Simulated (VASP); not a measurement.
**Ir: electric field gradients with PBEsol**

The system is Ir.

```
Ir
1.0
     0.00000    1.90050    1.91970
     1.90050    0.00000    1.91970
     1.90050    1.90050    0.00000
Ir
1
Direct
  0.00000 0.00000 0.00000
```

This cell differs from its parent crystal: equal xx and yy strain of -1 %.

```yaml
Program: VASP 6.6.1
Task: electric field gradients
Functional: PBEsol
Potentials_or_basis: VASP PAW PBE potentials, release 64 (Ir)
Cutoff: 400 eV
k_mesh: 18 × 18 × 18
Occupations: fermi-dirac, width 0.05 eV
Spin: no spin polarisation
Dipole_correction: no
Further_INCAR_settings: ALGO = Normal; EDIFF = 1e-08; NBANDS = 10
```

```yaml
Pressure: 6.4 GPa
Band_gap_on_the_k_mesh: zero (an odd number of electrons rules out a gap without spin polarisation)
Largest_electric_field_gradient_by_atom: Ir +8.2 V/Å²
```

Stress tensor (GPa, compression positive):
```
7.81 0.00 0.00
0.00 7.81 0.00
0.00 0.00 3.58
```

Levels at points of the mesh, in eV from the Fermi level:
```
           k point  band 1  band 2  band 3  band 4  band 5  band 6  band 7  band 8  band 9
(0.00, 0.00, 0.00)  -11.44   -4.15   -4.01   -4.01   -1.35   -1.17   14.24   19.72   20.05
(0.50, 0.00, 0.00)   -8.39   -4.24   -4.09   -0.91    0.87    0.94    7.40   13.77   19.82
(0.50, 0.50, 0.00)   -8.22   -7.62    0.90    1.47    1.49    1.49   10.52   11.85   11.85
(0.50, 0.00, 0.50)   -8.21   -7.63    0.88    1.44    1.57    1.68   10.80   11.60   11.72
```

Electric field gradients, principal values (V/Å²):
```csv
atom,least,middle,greatest (by size)
1 Ir,-4.107,-4.108,8.215
```

Run time: 42 s on 1 thread of Intel Xeon 8481C, on a shared host, peak memory 0.16 GiB.

Caveat: the cell differs from its parent crystal (equal xx and yy strain of -1 %); the cell stands under pressure; without QUAD_EFG the Cq values of the log hold for a quadrupole moment of 1 mb, not for the nuclei; the PAW data sets were made with another functional, which shifts forces and pressure a little; spin-orbit coupling is left out, which moves the levels of the heavy elements.
